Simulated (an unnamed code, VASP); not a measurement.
**Two plane-wave programs on AlCo**

```
CELL_PARAMETERS angstrom
2.85331 0.00000 0.00000
0.00000 2.85331 0.00000
0.00000 0.00000 2.85331
ATOMIC_POSITIONS crystal
Al 0.50000 0.50000 0.50000
Co 0.00000 0.00000 0.00000
```

Alike in both runs: task relaxation of cell and atoms; functional PBE; k mesh 20 × 20 × 20; occupations gaussian, width 0.1 eV; no spin polarisation.

|  | VASP | unnamed code |
| --- | --- | --- |
| version | VASP 6.6.1 | unnamed code |
| potentials or method | VASP PAW PBE potentials, release 64 (Al, Co) | scalar-relativistic, plane waves, PAW |
| plane-wave cutoff (eV) | 600 | 420 |
| valence electrons in the cell | 12 | 20 |

```tsv
	VASP	unnamed code	unnamed code less VASP
gap on the k mesh at the Fermi level, each at its own relaxed structure (eV)	none	none	-
relaxed volume (Å³/atom)	11.59	11.60	+0.007
relaxed length of the cell vector where the two differ most in proportion (Å)	2.851	2.852	+0.0006
```

A gap of «none» marks a metal or a gap that the smearing closes. VASP's potentials hold 12 valence electrons a cell and the unnamed code's 20, so a difference there can come from the potentials and not from the codes.

Run times:

- unnamed code: 28 s of wall time on 1 thread of an Intel Xeon Platinum 8259CL (Skylake/Cascade Lake), started by `dft run input.yaml --threads 1 --pin off --max-ram 2560MiB --backend cpu --events-out ev --progress --plain --runs-dir out`.

Each run was timed once on a host shared with other jobs, which can slow it. The unnamed code's time covers its whole relaxation, of 4 steps. The unnamed code was a development build. These times show the scale of the cost.
